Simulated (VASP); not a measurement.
# KTaO3 in VASP: a series of runs, part 2 of 2

VASP 6.6.1.

## (3) Electric field gradients, LDA (equal xy, yz and zx shear strains of -1 %)

INCAR reads:

```
  PREC = Accurate
  ENCUT = 520
  EDIFF = 1E-8
  ISMEAR = -1
  SIGMA = 0.01
  LREAL = F
  LASPH = T
  NELM = 120
  ALGO = Normal
  ISIF = 2
  LWAVE = F
  LCHARG = F
  LEFG = T
  NBANDS = 27
  GGA_COMPAT = F
```

KPOINTS reads:

```
regular mesh
0
Gamma
  5 5 5
```

POSCAR reads:

```
KTaO3
1.0
    3.9883000000     -0.0199415000     -0.0199415000
   -0.0199415000      3.9883000000     -0.0199415000
   -0.0199415000     -0.0199415000      3.9883000000
K Ta O
1 1 3
Direct
    0.5000000000      0.5000000000      0.5000000000
    0.0000000000      0.0000000000      0.0000000000
    0.5000000000      0.0000000000      0.0000000000
    0.0000000000      0.5000000000      0.0000000000
    0.0000000000      0.0000000000      0.5000000000
```

Potentials or basis: VASP PAW LDA potentials, release 64 (K_sv, Ta_pv, O).

On the command line:

```console
$ cat potpaw_LDA.64/K_sv/POTCAR potpaw_LDA.64/Ta_pv/POTCAR potpaw_LDA.64/O/POTCAR > POTCAR
$ mpirun -np 1 vasp_std > vasp.out
```

OUTCAR:

```text
PREC = Accurate
   ENCUT = 520
   EDIFF = 1E-8
   ISMEAR = -1
   LREAL = F
   LASPH = T
   NELM = 120
   ISIF = 2

 ion  position               nearest neighbor table
   1  0.500  0.500  0.500-   3 2.81   4 2.81   5 2.81   3 2.81   4 2.81   5 2.81   5 2.83   3 2.83
                             4 2.83   5 2.83   4 2.83   3 2.83   2 3.42   2 3.42   2 3.47   2 3.47
   2  0.000  0.000  0.000-   3 1.99   4 1.99   5 1.99   5 1.99   4 1.99   3 1.99   1 3.42   1 3.42
                             1 3.47   1 3.47   1 3.47   1 3.47   1 3.47   1 3.47
   3  0.500  0.000  0.000-   2 1.99   2 1.99   1 2.81   1 2.81   1 2.83   1 2.83
   4  0.000  0.500  0.000-   2 1.99   2 1.99   1 2.81   1 2.81   1 2.83   1 2.83
   5  0.000  0.000  0.500-   2 1.99   2 1.99   1 2.81   1 2.81   1 2.83   1 2.83

  LATTYP: Found a trigonal (rhomboedric) cell.
 ALAT       =     3.9883997063
 COS(alpha) =    -0.0099745013

  Lattice vectors:

 A1 = (   3.9883000000,  -0.0199415000,  -0.0199415000)
 A2 = (  -0.0199415000,   3.9883000000,  -0.0199415000)
 A3 = (  -0.0199415000,  -0.0199415000,   3.9883000000)

Analysis of symmetry for initial positions (statically):
=====================================================================
 Subroutine PRICEL returns:
 Original cell was already a primitive cell.

 Routine SETGRP: Setting up the symmetry group for a
 trigonal (rhombohedral) supercell.

 Subroutine GETGRP returns: Found 12 space group operations
 (whereof 12 operations were pure point group operations)
 out of a pool of 12 trial point group operations.

The static configuration has the point symmetry D_3d.

Analysis of symmetry for dynamics (positions and initial velocities):
=====================================================================
 Subroutine PRICEL returns:
[... 739 lines left out ...]
  -------------------------------------------------------------------------------------
  Total       -1.7502201     -1.7502201     -1.7502201      0.3926160      0.3926160      0.3926160
  in kB      -44.2051094    -44.2051094    -44.2051094      9.9162576      9.9162576      9.9162576
  external PRESSURE =     -44.2051094 kB  Pullay stress =       0.0000000 kB

 VOLUME and BASIS-vectors are now :
 -----------------------------------------------------------------------------
  energy-cutoff  :      520.00
  volume of cell :       63.44
      direct lattice vectors                 reciprocal lattice vectors
     3.988300000 -0.019941500 -0.019941500     0.250745995  0.001260030  0.001260030
    -0.019941500  3.988300000 -0.019941500     0.001260030  0.250745995  0.001260030
    -0.019941500 -0.019941500  3.988300000     0.001260030  0.001260030  0.250745995

 POSITION                                       TOTAL-FORCE (eV/Angst)
 -----------------------------------------------------------------------------------
      1.97421      1.97421      1.97421         0.000000      0.000000     -0.000000
      0.00000      0.00000      0.00000        -0.000000     -0.000000      0.000000
      1.99415     -0.00997     -0.00997        -0.000000     -0.000000      0.000000
     -0.00997      1.99415     -0.00997         0.000000     -0.000000      0.000000
     -0.00997     -0.00997      1.99415        -0.000000      0.000000      0.000000
 -----------------------------------------------------------------------------------
    total drift:                                0.000000     -0.000000      0.000000

  FREE ENERGIE OF THE ION-ELECTRON SYSTEM (eV)
  ---------------------------------------------------
  free  energy   TOTEN  =       -45.0306371954 eV

  energy  without entropy=      -45.0306371954  energy(sigma->0) =      -45.03063720

 Electric field gradients (V/A^2)
---------------------------------------------------------------------
 ion       V_xx      V_yy      V_zz      V_xy      V_xz      V_yz
---------------------------------------------------------------------
   1       0.000    -0.000     0.000    -0.810    -0.810    -0.810
   2      -0.000    -0.000    -0.000    11.595    11.595    11.595
   3      14.712    -7.356    -7.356    -1.253    -1.253     0.509
   4      -7.356    14.712    -7.356    -1.253     0.509    -1.253
   5      -7.356    -7.356    14.712     0.509    -1.253    -1.253
---------------------------------------------------------------------

 Electric field gradients after diagonalization (V/A^2)
 (convention: |V_zz| > |V_xx| > |V_yy|)
----------------------------------------------------------------------
 ion       V_xx      V_yy      V_zz     asymmetry (V_yy - V_xx)/ V_zz
----------------------------------------------------------------------
   1       0.810     0.810    -1.620       0.000
   2     -11.595   -11.595    23.191       0.000
   3      -7.865    -6.992    14.857       0.059
   4      -7.865    -6.992    14.857       0.059
   5      -7.865    -6.992    14.857       0.059
----------------------------------------------------------------------

           NMR quadrupolar parameters

 Cq : quadrupolar parameter    Cq=e*Q*V_zz/h
 eta: asymmetry parameters     (V_yy - V_xx)/ V_zz
 Q  : nuclear electric quadrupole moment in mb (millibarn)
----------------------------------------------------------------------
 ion       Cq(MHz)       eta       Q (mb)
----------------------------------------------------------------------
   1      -0.004       0.000       1.000
   2       0.056       0.000       1.000
   3       0.036       0.059       1.000
   4       0.036       0.059       1.000
   5       0.036       0.059       1.000
----------------------------------------------------------------------
```

stdout:

```text
POSCAR found type information on POSCAR K TaO
 POSCAR found :  3 types and       5 ions
 scaLAPACK will be used
 LDA part: xc-table for (Slater(with rela. corr.)+CA(PZ))
 , standard interpolation
 POSCAR, INCAR and KPOINTS ok, starting setup
 FFT: planning ... GRIDC
 FFT: planning ... GRID_SOFT
 FFT: planning ... GRID
 WAVECAR not read
 entering main loop
ion   1

ion   2

ion   3
     0.0000293     0.3505678    -0.1431259    -0.2334532     0.3505678     0.4043528
     0.0000403     0.3505678    -0.1431259    -0.2334532     0.3505678     0.4043528
     0.0000555     0.3505678    -0.1431259    -0.2334532     0.3505678     0.4043528
     0.0000765     0.3505678    -0.1431259    -0.2334532     0.3505678     0.4043529

     0.0000293     1.1241175    -0.4487647     3.0925920     1.1241175    -5.3565264
     0.0000403     1.1241173    -0.4487647     3.0925911     1.1241173    -5.3565250
     0.0000555     1.1241170    -0.4487645     3.0925897     1.1241170    -5.3565225
     0.0000765     1.1241164    -0.4487643     3.0925873     1.1241164    -5.3565184

ion   4
     0.0000293     0.3505678     0.3505678    -0.2334532    -0.1431259    -0.4043528
     0.0000403     0.3505678     0.3505678    -0.2334532    -0.1431259    -0.4043528
     0.0000555     0.3505678     0.3505678    -0.2334532    -0.1431259    -0.4043528
     0.0000765     0.3505678     0.3505678    -0.2334532    -0.1431259    -0.4043529

     0.0000293     1.1241175     1.1241175     3.0925920    -0.4487647     5.3565264
     0.0000403     1.1241173     1.1241173     3.0925911    -0.4487647     5.3565250
     0.0000555     1.1241170     1.1241170     3.0925897    -0.4487645     5.3565225
     0.0000765     1.1241164     1.1241164     3.0925873    -0.4487643     5.3565184

ion   5
```

Run time: 24 s. Hardware: 1 thread of Intel Xeon 8481C, shared host; peak memory 0.17 GiB.

Results:

```
Free energy                             : -45.0306 eV
Pressure                                : -4.4 GPa
Band gap on the k mesh                  : 2.10 eV (least direct gap 2.57 eV)
Largest electric field gradient by atom : K -1.6; Ta +23.2; O +14.9 V/Å²
```

Electric field gradients, principal values (V/Å²):
| atom | least | middle | greatest (by size) |
| --- | --- | --- | --- |
| 1 K | 0.810 | 0.810 | -1.620 |
| 2 Ta | -11.595 | -11.595 | 23.191 |
| 3 O | -6.992 | -7.865 | 14.857 |
| 4 O | -6.992 | -7.865 | 14.857 |
| 5 O | -6.992 | -7.865 | 14.857 |

Caveat: the cell differs from its parent crystal (equal xy, yz and zx shear strains of -1 %); the cell stands under tension; without QUAD_EFG the Cq values of the log hold for a quadrupole moment of 1 mb, not for the nuclei; spin-orbit coupling is left out, which moves the levels of the heavy elements. A k mesh can miss the band edges.

## (4) Electric field gradients, LDA (equal xy, yz and zx shear strains of +1 %)

INCAR reads:

```
SYSTEM = KTaO3
PREC = Accurate
ENCUT = 520
EDIFF = 1E-8
ISMEAR = -1
SIGMA = 0.01
LREAL = .False.
LASPH = .True.
NELM = 120
ALGO = Normal
ISIF = 2
LWAVE = .False.
LCHARG = .False.
LEFG = .True.
NBANDS = 28
GGA_COMPAT = .False.
```

KPOINTS reads:

```
Automatic mesh
0
Gamma
  5 5 5
  0 0 0
```

Changes to POSCAR since step 3:

```diff
@@ -2,5 +2,5 @@
 1.0
-    3.9883000000     -0.0199415000     -0.0199415000
-   -0.0199415000      3.9883000000     -0.0199415000
-   -0.0199415000     -0.0199415000      3.9883000000
+    3.9883000000      0.0199415000      0.0199415000
+    0.0199415000      3.9883000000      0.0199415000
+    0.0199415000      0.0199415000      3.9883000000
 K Ta O
```

Potentials or basis: VASP PAW LDA potentials, release 64 (K_sv, Ta_sv_GW, O).

On the command line:

```console
$ cat potpaw_LDA.64/K_sv/POTCAR potpaw_LDA.64/Ta_sv_GW/POTCAR potpaw_LDA.64/O/POTCAR > POTCAR
$ mpirun -np 1 vasp_std > vasp.out
```

OUTCAR:

```text
SYSTEM = KTaO3
   PREC = Accurate
   ENCUT = 520
   EDIFF = 1E-8
   ISMEAR = -1
   LREAL = .False.
   LASPH = .True.
   NELM = 120
   ISIF = 2

 ion  position               nearest neighbor table
   1  0.500  0.500  0.500-   3 2.81   4 2.81   3 2.81   5 2.81   4 2.81   5 2.81   3 2.83   3 2.83
                             4 2.83   5 2.83   4 2.83   5 2.83   2 3.44   2 3.44   2 3.44   2 3.44
   2  0.000  0.000  0.000-   3 1.99   4 1.99   5 1.99   5 1.99   4 1.99   3 1.99   1 3.44   1 3.44
                             1 3.44   1 3.44   1 3.44   1 3.44   1 3.49   1 3.49
   3  0.500  0.000  0.000-   2 1.99   2 1.99   1 2.81   1 2.81   1 2.83   1 2.83
   4  0.000  0.500  0.000-   2 1.99   2 1.99   1 2.81   1 2.81   1 2.83   1 2.83
   5  0.000  0.000  0.500-   2 1.99   2 1.99   1 2.81   1 2.81   1 2.83   1 2.83

  LATTYP: Found a trigonal (rhomboedric) cell.
 ALAT       =     3.9883997063
 COS(alpha) =     0.0100244988

  Lattice vectors:

 A1 = (   3.9883000000,   0.0199415000,   0.0199415000)
 A2 = (   0.0199415000,   3.9883000000,   0.0199415000)
 A3 = (   0.0199415000,   0.0199415000,   3.9883000000)

Analysis of symmetry for initial positions (statically):
[... 795 lines left out ...]
 -----------------------------------------------------------------------------------
    total drift:                                0.000000     -0.000000      0.000000

  FREE ENERGIE OF THE ION-ELECTRON SYSTEM (eV)
  ---------------------------------------------------
  free  energy   TOTEN  =       -47.5780164061 eV

  energy  without entropy=      -47.5780164061  energy(sigma->0) =      -47.57801641

 Electric field gradients (V/A^2)
---------------------------------------------------------------------
 ion       V_xx      V_yy      V_zz      V_xy      V_xz      V_yz
---------------------------------------------------------------------
   1      -0.000     0.000    -0.000     0.908     0.908     0.908
   2      -0.000    -0.000    -0.000   -12.957   -12.957   -12.957
   3      14.259    -7.130    -7.130     1.257     1.257    -0.461
   4      -7.130    14.259    -7.130     1.257    -0.461     1.257
   5      -7.130    -7.130    14.259    -0.461     1.257     1.257
---------------------------------------------------------------------

 Electric field gradients after diagonalization (V/A^2)
 (convention: |V_zz| > |V_xx| > |V_yy|)
----------------------------------------------------------------------
 ion       V_xx      V_yy      V_zz     asymmetry (V_yy - V_xx)/ V_zz
----------------------------------------------------------------------
   1      -0.908    -0.908     1.816       0.000
   2      12.957    12.957   -25.914       0.000
   3      -7.735    -6.668    14.403       0.074
   4      -7.735    -6.668    14.403       0.074
   5      -7.735    -6.668    14.403       0.074
----------------------------------------------------------------------

           NMR quadrupolar parameters

 Cq : quadrupolar parameter    Cq=e*Q*V_zz/h
 eta: asymmetry parameters     (V_yy - V_xx)/ V_zz
 Q  : nuclear electric quadrupole moment in mb (millibarn)
----------------------------------------------------------------------
 ion       Cq(MHz)       eta       Q (mb)
----------------------------------------------------------------------
   1       0.004       0.000       1.000
   2      -0.063       0.000       1.000
   3       0.035       0.074       1.000
   4       0.035       0.074       1.000
   5       0.035       0.074       1.000
----------------------------------------------------------------------
```

stdout:

```text
POSCAR found type information on POSCAR K TaO
 POSCAR found :  3 types and       5 ions
 scaLAPACK will be used
 LDA part: xc-table for (Slater(with rela. corr.)+CA(PZ))
 , standard interpolation
 POSCAR, INCAR and KPOINTS ok, starting setup
 FFT: planning ... GRIDC
 FFT: planning ... GRID_SOFT
 FFT: planning ... GRID
 WAVECAR not read
 entering main loop
ion   1

ion   2

ion   3
     0.0000293    -0.3516336     0.1283789    -0.3040487    -0.3516336     0.5266278
     0.0000403    -0.3516336     0.1283789    -0.3040487    -0.3516336     0.5266279
     0.0000555    -0.3516336     0.1283789    -0.3040487    -0.3516336     0.5266279
     0.0000765    -0.3516336     0.1283789    -0.3040488    -0.3516336     0.5266279

     0.0000293    -1.1274823     0.4049426     2.8983679    -1.1274823    -5.0201205
     0.0000403    -1.1274821     0.4049425     2.8983671    -1.1274821    -5.0201191
     0.0000555    -1.1274818     0.4049424     2.8983658    -1.1274818    -5.0201167
     0.0000765    -1.1274812     0.4049422     2.8983634    -1.1274812    -5.0201127

ion   4
     0.0000293    -0.3516336    -0.3516336    -0.3040487     0.1283789    -0.5266278
     0.0000403    -0.3516336    -0.3516336    -0.3040487     0.1283789    -0.5266279
     0.0000555    -0.3516336    -0.3516336    -0.3040487     0.1283789    -0.5266279
     0.0000765    -0.3516336    -0.3516336    -0.3040488     0.1283789    -0.5266279

     0.0000293    -1.1274823    -1.1274823     2.8983679     0.4049426     5.0201205
     0.0000403    -1.1274821    -1.1274821     2.8983671     0.4049425     5.0201191
     0.0000555    -1.1274818    -1.1274818     2.8983658     0.4049424     5.0201167
     0.0000765    -1.1274812    -1.1274812     2.8983634     0.4049422     5.0201127

ion   5
```

Wall time 28 s (1 thread of AMD EPYC 9R45 (Zen 5), shared host); peak memory 0.14 GiB.

Results:

```yaml
Free_energy: -47.5780 eV
Pressure: -4.9 GPa
Band_gap_on_the_k_mesh: 2.14 eV (least direct gap 2.63 eV)
Largest_electric_field_gradient_by_atom: K +1.8; Ta -25.9; O +14.4 V/Å²
```

Stress tensor (GPa, compression positive):
```
-4.87 -0.99 -0.99
-0.99 -4.87 -0.99
-0.99 -0.99 -4.87
```

Electric field gradients, principal values (V/Å²):
```csv
atom,least,middle,greatest (by size)
1 K,-0.908,-0.908,1.816
2 Ta,12.957,12.957,-25.914
3 O,-6.668,-7.735,14.403
4 O,-6.668,-7.735,14.403
5 O,-6.668,-7.735,14.403
```

Caveat: the cell differs from its parent crystal (equal xy, yz and zx shear strains of +1 %); the cell stands under tension; without QUAD_EFG the Cq values of the log hold for a quadrupole moment of 1 mb, not for the nuclei; spin-orbit coupling is left out, which moves the levels of the heavy elements. A k mesh can miss the band edges.

## (5) Summary

| potentials or basis | cell | gap on the mesh (eV) | pressure (GPa) |
| --- | --- | --- | --- |
| VASP PAW LDA potentials, release 64 (K_sv, Ta_pv, O) | a = 3.909, b = 3.909, c = 3.988 Å, 5 atoms | 2.20 | 4.5 |
| VASP PAW LDA potentials, release 64 (K_sv, Ta_pv, O) | a = 3.988 Å, angles 90.6°, 5 atoms | 2.10 | -4.4 |
| VASP PAW LDA potentials, release 64 (K_sv, Ta_sv_GW, O) | a = 3.988 Å, angles 89.4°, 5 atoms | 2.14 | -4.9 |

Alike in all rows: task electric field gradients; level LDA; no spin polarisation; k mesh 5 × 5 × 5; cutoff (eV) 520; smearing fermi-dirac 0.01 eV.

Caveats: spin-orbit coupling is left out, which moves the levels of the heavy elements; the cell stands under tension (at least some runs); the stress differs along the axes, from -1 to 7 GPa (at least some runs).

Absolute energies hang on the potentials; compare differences alone.
